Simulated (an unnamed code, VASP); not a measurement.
## MgSi3N2: VASP beside the unnamed code

```
Mg Si N
1.0
     5.18798    0.00000    0.00000
    -2.59399    4.49292    0.00000
     0.00000    0.00000    4.35754
Mg Si N
1 3 2
Cartesian
  0.0000 0.0000 2.9941
  1.2970 2.2465 1.7208
  2.5940 0.0000 1.7208
  -1.2970 2.2465 1.7208
  2.5940 1.4976 0.7012
  0.0000 2.9953 0.7012
```

Change from the starting cell: species swapped into the ErCo3Ge2 type (P6mm, No. 183).

Alike in both runs: functional PBE; k mesh 12 × 12 × 10; occupations gaussian, width 0.1 eV; no spin polarisation.

The unnamed code relaxed the structure, and its values are those at the end. VASP's run is a single point on that final structure, the one shown.

|  | VASP | unnamed code |
| --- | --- | --- |
| version | VASP 6.6.1 | unnamed code |
| potentials or method | VASP PAW PBE potentials, release 64 (Mg, Si, N) | scalar-relativistic, plane waves, PAW |
| plane-wave cutoff (eV) | 520 | 420 |
| valence electrons in the cell | 24 | 32 |

|  | VASP | unnamed code | unnamed code less VASP |
| --- | --- | --- | --- |
| gap on the k mesh at the Fermi level (eV) | none | none | - |
| pressure (GPa) | -0.1 | 0.0 | +0.06 |
| rms of the force components (eV/Å) | 0.004 | 0.000 | -0.0032 |

A gap of «none» marks a metal or a gap that the smearing closes. VASP's potentials hold 24 valence electrons a cell and the unnamed code's 32, so a difference there can come from the potentials and not from the codes.

Run times:

|  | VASP | unnamed code |
| --- | --- | --- |
| wall time | not given | 6.3 min |
| run on | 1 core | 1 thread |
| processor | Intel Xeon Platinum 8259CL (Skylake/Cascade Lake) | AMD EPYC (Zen 3) |
| launch command | `mpirun -np 1 vasp_std > vasp.out` | `dft run input.yaml --threads 1 --pin off --max-ram 2560MiB --backend cpu --events-out ev --progress --plain --runs-dir out` |

Each time is that of a single run on a host shared with other jobs, which can slow it. The unnamed code's time covers its whole relaxation, of 8 steps. The unnamed code was a development build. These times show the scale of the cost.
